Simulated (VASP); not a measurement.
Wanted: the native input for a VASP 6.6.1 run.

```yaml
Task: single point
Functional: PBEsol
Potentials_or_basis: VASP PAW PBE potentials, release 64 (In_d, Ga_d, N)
Cutoff: 600 eV
k_mesh: 4 × 6 × 4
Occupations: gaussian, width 0.1 eV
Spin: no spin polarisation
Dipole_correction: no
Further_INCAR_settings: ALGO = Normal; EDIFF = 1e-06; NBANDS = 46
```

The structure of In3GaN4 lies in POSCAR:

```
In3GaN4
1.0
    5.3040649892      0.0000000000      0.0001209338
    0.0000000000      3.2918446152      0.0000000000
   -0.0034035154      0.0000000000      5.6980084823
In Ga N
3 1 4
Direct
    0.5002300423      0.5000000000      0.1673295664
    0.0009207036      0.5000000000      0.8348055932
    0.0010880650      0.0000000000      0.3316926342
    0.4994217138      0.0000000000      0.6662009016
    0.1111724737      0.0000000000      0.6663292503
    0.1224543238      0.5000000000      0.1671578647
    0.6251234799      0.5000000000      0.8401923551
    0.6231881979      0.0000000000      0.3262928345
```

One way to write it, as run:

INCAR

```
PREC = Accurate
ENCUT = 600
EDIFF = 1E-6
ISMEAR = 0
SIGMA = 0.1
LREAL = False
LASPH = True
NELM = 120
ALGO = Normal
ISIF = 2
LWAVE = False
LCHARG = False
GGA = PS
NBANDS = 46
GGA_COMPAT = False
```

KPOINTS

```
regular mesh
0
Gamma
  4 6 4
```

Potentials or basis: VASP PAW PBE potentials, release 64 (In_d, Ga_d, N).

Command:

```bash
$ cat potpaw_PBE.64/In_d/POTCAR potpaw_PBE.64/Ga_d/POTCAR potpaw_PBE.64/N/POTCAR > POTCAR
$ mpirun -np 1 vasp_std > vasp.out
```

It gave:

The pressure is 34.6 GPa and the largest force is 4.409 eV/Å. The band gap on the k mesh is 0.47 eV.

Caveat: the cell stands under pressure; semilocal functionals underestimate gaps, and a narrow one can read as zero; the PAW data sets were made with another functional, which shifts forces and pressure a little; spin-orbit coupling is left out, which moves the levels of the heavy elements.

It took 3.8 min on 1 thread of Oxide Virtual Turin-like Processor (shared host), peak memory 0.31 GiB.
